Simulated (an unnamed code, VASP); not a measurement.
# One calculation of YN, two programs

```
CELL_PARAMETERS angstrom
0.00000 2.64799 2.64799
2.64799 0.00000 2.64799
2.64799 2.64799 0.00000
ATOMIC_POSITIONS crystal
Y 0.00000 0.00000 0.00000
N 0.75000 0.75000 0.75000
```

Alike in both runs: task single point; functional RPBE; k mesh 9 × 9 × 9; occupations gaussian, width 0.02 eV; no spin polarisation.

|  | VASP | unnamed code |
| --- | --- | --- |
| version | VASP 6.6.1 | unnamed code |
| potentials or method | VASP PAW PBE potentials, release 64 (Y_sv, N), cutoff 600 eV | all-electron LAPW, scalar-relativistic |

VASP gave:

| Item | Value |
| --- | --- |
| gap on the k mesh at the Fermi level (eV) | 2.19 |
| least direct gap on the mesh (eV) | 2.40 |
| pressure (GPa) | 1.1 |

Question: Estimate the unnamed code's values.

Answer: gap on the k mesh at the Fermi level (eV): 2.20; least direct gap on the mesh (eV): 2.41; pressure (GPa): 1.3.

VASP's potentials were made for PBE, not for RPBE. The unnamed code ran all-electron here, and VASP with PAW potentials.

Time and hardware:

- unnamed code: 13 s of wall time on 1 thread of an Arm Neoverse V1, started by `dft run input.yaml --threads 1 --pin off --max-ram 3072MiB --backend cpu --events-out ev --progress --plain --runs-dir out`.

Each run was timed once on a shared host, so it is rough. A time includes anything else that the run computed. The unnamed code was a development build. These times show the scale of the cost.
